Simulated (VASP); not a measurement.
# W (Im-3m) in VASP: relaxation of cell and atoms with RPBE

Aim: the relaxation of cell and atoms of W with RPBE.

Everything below comes from runs of VASP 6.6.1. Logs are shortened: lines on timing, memory, paths and dates and some standing lists are left out, and cuts for length are marked.

### 1 The cell of the first run

It takes space group Im-3m (No. 229, cubic). The conventional cell has a = 3.201 Å, b = 3.201 Å, c = 3.201 Å, α = 90.00°, β = 90.00°, γ = 90.00°. W (site symmetry m-3m) has 14 W at 2.77 to 3.20 Å within 3.7 Å.

### 2 Relaxation of cell and atoms, RPBE

The input, INCAR:

```
PREC = Accurate ; ENCUT = 500
EDIFF = 1E-7 ; ISMEAR = 0
SIGMA = 0.1 ; LREAL = False
LASPH = True ; NELM = 120
ALGO = Normal ; ISIF = 3
LWAVE = False ; LCHARG = False
GGA = RP ; IBRION = 2
NSW = 100 ; EDIFFG = -0.002
GGA_COMPAT = False ; NELMIN = 4
```

The input, KPOINTS:

```
regular mesh
0
Gamma
  16 16 16
```

The input, POSCAR:

```
W
1.0
   -1.6007500000      1.6007500000      1.6007500000
    1.6007500000     -1.6007500000      1.6007500000
    1.6007500000      1.6007500000     -1.6007500000
W
1
Direct
    0.0000000000      0.0000000000      0.0000000000
```

Potentials or basis: VASP PAW PBE potentials, release 64 (W_sv).

On the command line:

```bash
cat potpaw_PBE.64/W_sv/POTCAR > POTCAR
mpirun -np 1 vasp_std > vasp.out
```

OUTCAR:

```text
PREC = Accurate
   ENCUT = 500
   EDIFF = 1E-7
   ISMEAR = 0
   LREAL = False
   LASPH = True
   NELM = 120
   ISIF = 3
   GGA = RP
   IBRION = 2
   NSW = 100
   EDIFFG = -0.002
   NELMIN = 4

 ion  position               nearest neighbor table
   1  0.000  0.000  0.000-

  LATTYP: Found a body centered cubic cell.
 ALAT       =     3.2015000000

  Lattice vectors:

 A1 = (  -1.6007500000,   1.6007500000,   1.6007500000)
 A2 = (   1.6007500000,  -1.6007500000,   1.6007500000)
 A3 = (   1.6007500000,   1.6007500000,  -1.6007500000)

Analysis of symmetry for initial positions (statically):
=====================================================================
 Subroutine PRICEL returns:
 Original cell was already a primitive cell.

 Routine SETGRP: Setting up the symmetry group for a
 body centered cubic supercell.

 Subroutine GETGRP returns: Found 48 space group operations
 (whereof 48 operations were pure point group operations)
 out of a pool of 48 trial point group operations.

The static configuration has the point symmetry O_h .

Analysis of symmetry for dynamics (positions and initial velocities):
=====================================================================
 Subroutine PRICEL returns:
 Original cell was already a primitive cell.

 Routine SETGRP: Setting up the symmetry group for a
 body centered cubic supercell.

 Subroutine GETGRP returns: Found 48 space group operations
 (whereof 48 operations were pure point group operations)
 out of a pool of 48 trial point group operations.

The dynamic configuration has the point symmetry O_h .

 Subroutine INISYM returns: Found 48 space group operations
 (whereof 48 operations are pure point group operations),
 and found     1 'primitive' translations

----------------------------------------------------------------------------------------

                                     Primitive cell

  volume of cell :      16.4071

  direct lattice vectors                    reciprocal lattice vectors
    -1.600750000  1.600750000  1.600750000     0.000000000  0.312353584  0.312353584
     1.600750000 -1.600750000  1.600750000     0.312353584  0.000000000  0.312353584
     1.600750000  1.600750000 -1.600750000     0.312353584  0.312353584  0.000000000

  length of vectors
     2.772580330  2.772580330  2.772580330     0.441734675  0.441734675  0.441734675

  position of ions in fractional coordinates (direct lattice)
[... 96 lines left out ...]
     AMIX     =   0.40;   BMIX     =  1.00
     AMIX_MAG =   1.60;   BMIX_MAG =  1.00
  volume/ion in A,a.u.               =      16.41       110.72
  Fermi-wavevector in a.u.,A,eV,Ry     =   1.552771  2.934311 32.804965  2.411097
  Thomas-Fermi vector in A             =   2.657098
   LORBIT       =      0    0 simple, 1 ext, 2 COOP (PROOUT), +10 PAW based schemes
   GGA     = RP    functional components
   LHFCALC =     F    Hartree Fock is set to
   AEXX    =    0.0000 exact exchange contribution
   IVDW    =     0    specifies the selected vdW correction
   LEPSILON=     F    determine dielectric tensor
   LRPA    =     F    only Hartree local field effects (RPA)
 conjugate gradient relaxation of ions
 non-spin polarized calculation
 Gauss-broadening in eV      SIGMA  =   0.10
  energy-cutoff  :      500.00
  volume of cell :       16.41
 maximum number of plane-waves:       430
   NGX = 11   NGY = 11   NGZ = 11

--------------------------------------- Ionic step        1  -------------------------------------------

 number of electron      13.9999997 magnetization

 Free energy of the ion-electron system (eV)
  ---------------------------------------------------
  ext. energy  EPLUGINS =         0.00000000
  ---------------------------------------------------
  free energy    TOTEN  =       -12.40646791 eV

  energy without entropy =      -12.40297633  energy(sigma->0) =      -12.40472212

------------------------ aborting loop because EDIFF is reached ----------------------------------------

  FORCE on cell =-STRESS in cart. coord.  units (eV):
  Direction    XX          YY          ZZ          XY          YZ          ZX
  --------------------------------------------------------------------------------------
  -------------------------------------------------------------------------------------
  Total       -0.1011528     -0.1011528     -0.1011528     -0.0000000     -0.0000000      0.0000000
  in kB       -9.8777514     -9.8777514     -9.8777514     -0.0000000     -0.0000000      0.0000000
  external PRESSURE =      -9.8777514 kB  Pullay stress =       0.0000000 kB
[... 57 lines left out ...]
--------------------------------------- Ionic step        3  -------------------------------------------

 number of electron      13.9999998 magnetization

 Free energy of the ion-electron system (eV)
  ---------------------------------------------------
  ext. energy  EPLUGINS =         0.00000000
  ---------------------------------------------------
  free energy    TOTEN  =       -12.40664498 eV

  energy without entropy =      -12.40316293  energy(sigma->0) =      -12.40490395

 E-fermi :  11.1153     XC(G=0): -13.4126

 val. band max:       11.1146979353   @ k =  -0.2500   0.3125   0.1250
 cond. band min:      11.1274468900   @ k =  -0.3125   0.3125   0.1875
 fundamental gap:      0.0127489547
 Fermi energy:        11.1152655198

 k-point     1 :       0.0000    0.0000    0.0000
  band No.  band energies     occupation
      1     -63.1694      2.00000
      2     -26.7717      2.00000
      3     -26.7717      2.00000
      4     -26.7717      2.00000
      5       1.6197      2.00000
      6       9.9129      2.00000
      7       9.9129      2.00000
      8       9.9129      2.00000
      9      13.2942      0.00000
     10      13.2942      0.00000
     11      25.4994      0.00000
[... 309 lines left out ...]
 k-point    24 :       0.2500    0.1875   -0.0000
  band No.  band energies     occupation
      1     -63.0663      2.00000
      2     -27.6823      2.00000
      3     -27.1506      2.00000
      4     -26.8713      2.00000
      5       5.8478      2.00000
      6       8.0733      2.00000
      7       8.8166      2.00000
      8      12.6213      0.00000
      9      14.0879      0.00000
     10      16.1684      0.00000
     11      23.1960      0.00000

 [... further k-points ...]

------------------------ aborting loop because EDIFF is reached ----------------------------------------

  FORCE on cell =-STRESS in cart. coord.  units (eV):
  Direction    XX          YY          ZZ          XY          YZ          ZX
  --------------------------------------------------------------------------------------
  -------------------------------------------------------------------------------------
  Total        0.0005674      0.0005674      0.0005674      0.0000000      0.0000000      0.0000000
  in kB        0.0556004      0.0556004      0.0556004      0.0000000      0.0000000      0.0000000
  external PRESSURE =       0.0556004 kB  Pullay stress =       0.0000000 kB
[... 16 lines left out ...]
  FREE ENERGIE OF THE ION-ELECTRON SYSTEM (eV)
  ---------------------------------------------------
  free  energy   TOTEN  =       -12.4066449774 eV

  energy  without entropy=      -12.4031629293  energy(sigma->0) =      -12.40490395

 reached required accuracy - stopping structural energy minimisation
```

Wall time 47 s (1 thread of Intel Xeon 8481C, shared host); peak memory 0.15 GiB.

Results:

```
Free energy                           : -12.4066 eV
Relaxed volume                        : 16.35 Å³/atom
Relaxed cell                          : a = 2.769 Å, b = 2.769 Å, c = 2.769 Å, α = 109.47°, β = 109.47°, γ = 109.47°
Space group after relaxing (to 0.1 Å) : Im-3m (No. 229)
Energy gained by relaxing             : 0.2 meV/atom
Ionic steps                           : 3
Pressure after relaxing               : 0.0 GPa
Band gap on the k mesh                : zero (bands 7 and 8 overlap by 6.12 eV)
```

Step by step:
```
step  energy change (eV)  largest force (eV/Å)  pressure (GPa)  volume (Å³)
   1              0.0000                0.0000           -0.99        16.41
   2              0.0017                0.0000            3.35        16.17
   3             -0.0002                0.0000            0.01        16.35
```

Final structure:
```yaml
crystal:
  lattice:
    - [-1.59891, 1.59891, 1.59891]
    - [1.59891, -1.59891, 1.59891]
    - [1.59891, 1.59891, -1.59891]
  atoms:
    - { symbol: W, position: [0.00000, 0.00000, 0.00000] }
```

Levels at points of the mesh, in eV from the Fermi level:
```
           k point  band 5  band 6  band 7  band 8  band 9  band 10
(0.00, 0.00, 0.00)   -9.50   -1.20   -1.20   -1.20    2.18     2.18
(0.50, 0.00, 0.00)   -6.10   -3.45    0.52    2.05    3.00     5.85
(0.50, 0.50, 0.50)   -5.61   -5.61    4.91    4.91    4.91     7.95
```

Caveat: the PAW data sets were made with another functional, which shifts forces and pressure a little; spin-orbit coupling is left out, which moves the levels of the heavy elements.
